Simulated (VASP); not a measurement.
# WSe2 in VASP: single point with r2SCAN

Aim: the single point of WSe2 with r2SCAN.

Everything below comes from runs of VASP 6.6.1. Logs are shortened: lines on timing, memory, paths and dates and some standing lists are left out, and cuts for length are marked.

### 1 The cell of the first run

The cell holds a sheet with vacuum, 3 atoms: a = 3.314 Å, b = 3.314 Å, c = 30.520 Å, α = 90.00°, β = 90.00°, γ = 120.00°.

### 2 Single point, r2SCAN

The input, POSCAR:

```
WSe2
1.0
    3.3135232565      0.0000000000      0.0000000000
   -1.6567616282      2.8695953161      0.0000000000
    0.0000000000      0.0000000000     30.5199999966
Se W
2 1
Direct
    0.6666666667      0.3333333333      0.2299758386
    0.6666666667      0.3333333333      0.3388315009
    0.3333333333      0.6666666667      0.2844036698
```

The input, INCAR.step1:

```
SYSTEM = WSe2
  PREC = Accurate
  ENCUT = 440
  ISMEAR = 0
  SIGMA = 0.03
  LREAL = .FALSE.
  LASPH = .TRUE.
  NELM = 120
  LDIPOL = .TRUE.
  IDIPOL = 3
  DIPOL = 0.5 0.5 0.284
  NBANDS = 20
  GGA = PE
  ALGO = Normal
  EDIFF = 1E-5
  LWAVE = .TRUE.
  LCHARG = .FALSE.
  GGA_COMPAT = .FALSE.
  NELMDL = -8
```

The input, INCAR.step2:

```
SYSTEM = WSe2
  PREC = Accurate
  ENCUT = 440
  EDIFF = 1E-6
  ISMEAR = 0
  SIGMA = 0.03
  LREAL = .FALSE.
  LASPH = .TRUE.
  NELM = 120
  ALGO = Normal
  ISIF = 2
  LWAVE = .FALSE.
  LCHARG = .TRUE.
  LDIPOL = .TRUE.
  IDIPOL = 3
  DIPOL = 0.5 0.5 0.284
  METAGGA = R2SCAN
  LMIXTAU = .TRUE.
  LELF = .TRUE.
  LVHAR = .TRUE.
  LVACPOTAV = .TRUE.
  NBANDS = 20
  ISTART = 1
  GGA_COMPAT = .FALSE.
```

The input, KPOINTS:

```
Automatic mesh
0
G
  12 12 1
  0 0 0
```

Potentials or basis: VASP PAW PBE potentials, release 64 (Se, W_sv).

On the command line:

```bash
$ cat potpaw_PBE.64/Se/POTCAR potpaw_PBE.64/W_sv/POTCAR > POTCAR
$ cp INCAR.step1 INCAR
$ mpirun -np 1 vasp_std > vasp.out
$ cp INCAR.step2 INCAR
$ mpirun -np 1 vasp_std > vasp.out
```

OUTCAR:

```text
SYSTEM = WSe2
   PREC = Accurate
   ENCUT = 440
   EDIFF = 1E-6
   ISMEAR = 0
   LREAL = .FALSE.
   LASPH = .TRUE.
   NELM = 120
   ISIF = 2
   METAGGA = R2SCAN
   ISTART = 1

 ion  position               nearest neighbor table
   1  0.667  0.333  0.230-   3 2.53   3 2.53   3 2.53
   2  0.667  0.333  0.339-   3 2.53   3 2.53   3 2.53
   3  0.333  0.667  0.284-   2 2.53   2 2.53   2 2.53   1 2.53   1 2.53   1 2.53

  LATTYP: Found a hexagonal cell.
 ALAT       =     3.3135232565
 C/A-ratio  =     9.2107396369

  Lattice vectors:

 A1 = (   3.3135232565,   0.0000000000,   0.0000000000)
 A2 = (  -1.6567616282,   2.8695953161,   0.0000000000)
 A3 = (   0.0000000000,   0.0000000000,  30.5199999966)

Analysis of symmetry for initial positions (statically):
=====================================================================
 Subroutine PRICEL returns:
 Original cell was already a primitive cell.

 Routine SETGRP: Setting up the symmetry group for a
 hexagonal supercell.

 Subroutine GETGRP returns: Found 12 space group operations
 (whereof  6 operations were pure point group operations)
 out of a pool of 24 trial point group operations.

The static configuration has the point symmetry C_3v.
 The point group associated with its full space group is D_3h.

Analysis of symmetry for dynamics (positions and initial velocities):
=====================================================================
 Subroutine PRICEL returns:
 Original cell was already a primitive cell.

 Routine SETGRP: Setting up the symmetry group for a
 hexagonal supercell.

 Subroutine GETGRP returns: Found 12 space group operations
 (whereof  6 operations were pure point group operations)
 out of a pool of 24 trial point group operations.

The dynamic configuration has the point symmetry C_3v.
 The point group associated with its full space group is D_3h.

 Subroutine INISYM returns: Found 12 space group operations
 (whereof  6 operations are pure point group operations),
 and found     1 'primitive' translations

----------------------------------------------------------------------------------------

                                     Primitive cell

  volume of cell :     290.1985

  direct lattice vectors                    reciprocal lattice vectors
[... 83 lines left out ...]
   EDIFF  = 0.1E-05   stopping-criterion for ELM
   LREAL  =      F    real-space projection
   EDIFFG = 0.1E-04   stopping-criterion for IOM
   NSW    =      0    number of steps for IOM
   IBRION =     -1    ionic relax: 0-MD 1-quasi-New 2-CG
   NFREE  =      0    steps in history (QN), initial steepest desc. (CG)
   ISIF   =      2    stress and relaxation
   ISYM   =      2    0-nonsym 1-usesym 2-fastsym
   POTIM  = 0.5000    time-step for ionic-motion
   TEBEG  =    0.0;   TEEND  =   0.0 temperature during run
   PSTRESS=    0.0 pullay stress
   NELECT =      26.0000    total number of electrons
   NUPDOWN=      -1.0000    fix difference up-down
   EMIN   =  10.00;   EMAX   =-10.00  energy-range for DOS
   EFERMI =   0.00;   METHOD = LEGACY
   ISMEAR =     0;   SIGMA  =   0.03  broadening in eV -4-tet -1-fermi 0-gaus
   EFERMI_NEDOS =   21; number of points for ismear=-14 and -15
   IALGO  =     38    algorithm
   IMIX   =      4    mixing-type and parameters
     AMIX     =   0.40;   BMIX     =  1.00
     AMIX_MAG =   1.60;   BMIX_MAG =  1.00
  volume/ion in A,a.u.               =      96.73       652.79
  Fermi-wavevector in a.u.,A,eV,Ry     =   0.732545  1.384309  7.301185  0.536622
  Thomas-Fermi vector in A             =   1.825034
   LORBIT       =      0    0 simple, 1 ext, 2 COOP (PROOUT), +10 PAW based schemes
   METAGGA = R2SCAN    functional components
   LHFCALC =     F    Hartree Fock is set to
   AEXX    =    0.0000 exact exchange contribution
   IVDW    =     0    specifies the selected vdW correction
   LEPSILON=     F    determine dielectric tensor
   LRPA    =     F    only Hartree local field effects (RPA)
 non-spin polarized calculation
 Gauss-broadening in eV      SIGMA  =   0.03
  energy-cutoff  :      440.00
  volume of cell :      290.20
 maximum number of plane-waves:      6123
 NGX is ok and might be reduce to    24

 dipolmoment           0.000000      0.000000     -0.000000 electrons x Angstroem

 number of electron      25.9999993 magnetization

 dipolmoment           0.000000      0.000000      0.000007 electrons x Angstroem

 Free energy of the ion-electron system (eV)
  ---------------------------------------------------
  ext. energy  EPLUGINS =         0.00000000
  ---------------------------------------------------
  free energy    TOTEN  =       -81.75010277 eV

  energy without entropy =      -81.75010277  energy(sigma->0) =      -81.75010277

 E-fermi :  -2.7679     XC(G=0):  -2.6569

 val. band max:       -3.0057480812   @ k =   0.3333   0.3333   0.0000
 cond. band min:      -1.3605094582   @ k =   0.3333   0.3333   0.0000
 fundamental gap:      1.6452386230
 Fermi energy:        -2.7678882662

 k-point     1 :       0.0000    0.0000    0.0000
  band No.  band energies     occupation
      1     -79.0092      2.00000
      2     -42.5874      2.00000
      3     -42.4844      2.00000
      4     -42.4844      2.00000
      5     -18.4056      2.00000
      6     -17.0392      2.00000
[... 426 lines left out ...]
     19       3.7627      0.00000
     20       6.3435      0.00000

------------------------ aborting loop because EDIFF is reached ----------------------------------------

  FORCE on cell =-STRESS in cart. coord.  units (eV):
  Direction    XX          YY          ZZ          XY          YZ          ZX
  --------------------------------------------------------------------------------------
  -------------------------------------------------------------------------------------
  Total        0.1343786      0.1343786      0.1353513      0.0000000      0.0000000      0.0000000
  in kB        0.7419001      0.7419001      0.7472702      0.0000000      0.0000000      0.0000000
  external PRESSURE =       0.7436901 kB  Pullay stress =       0.0000000 kB

 VOLUME and BASIS-vectors are now :
 -----------------------------------------------------------------------------
  energy-cutoff  :      440.00
  volume of cell :      290.20
      direct lattice vectors                 reciprocal lattice vectors
     3.313523256  0.000000000  0.000000000     0.301793566  0.174240597  0.000000000
    -1.656761628  2.869595316  0.000000000     0.000000000  0.348481193  0.000000000
     0.000000000  0.000000000 30.519999997     0.000000000  0.000000000  0.032765400

 POSITION                                       TOTAL-FORCE (eV/Angst)
 -----------------------------------------------------------------------------------
      1.65676      0.95653      7.01886         0.000000     -0.000000     -0.045950
      1.65676      0.95653     10.34114         0.000000     -0.000000      0.045950
     -0.00000      1.91306      8.68000        -0.000000      0.000000      0.000000
 -----------------------------------------------------------------------------------
    total drift:                                0.000001     -0.000000      0.000080

  FREE ENERGIE OF THE ION-ELECTRON SYSTEM (eV)
  ---------------------------------------------------
  free  energy   TOTEN  =       -81.7501027714 eV

  energy  without entropy=      -81.7501027714  energy(sigma->0) =      -81.75010277

 vacuum level on the upper side and lower side of the slab         2.323         2.323
```

It took 5 min on 1 thread of Intel Xeon (Emerald Rapids), shared host; peak memory 0.43 GiB.

What came out:

* Free energy: -81.7501 eV
* Largest force: 0.046 eV/Å
* Band gap on the k mesh: 1.65 eV

Forces on the atoms (eV/Å):
```
Se   0.000  0.000 -0.046
Se   0.000  0.000  0.046
W    0.000  0.000  0.000
```

Levels at points of the mesh, in eV from the valence-band top:
| k point | band 11 | band 12 | band 13 | band 14 | band 15 | band 16 |
| --- | --- | --- | --- | --- | --- | --- |
| (0.00, 0.00, 0.00) | -1.38 | -1.38 | -0.26 | 3.09 | 3.09 | 3.27 |
| (0.50, 0.00, 0.00) | -2.23 | -1.10 | -1.03 | 2.50 | 2.91 | 4.07 |

Caveat: the PAW data sets were made with another functional, which shifts forces and pressure a little; spin-orbit coupling is left out, which moves the levels of the heavy elements.
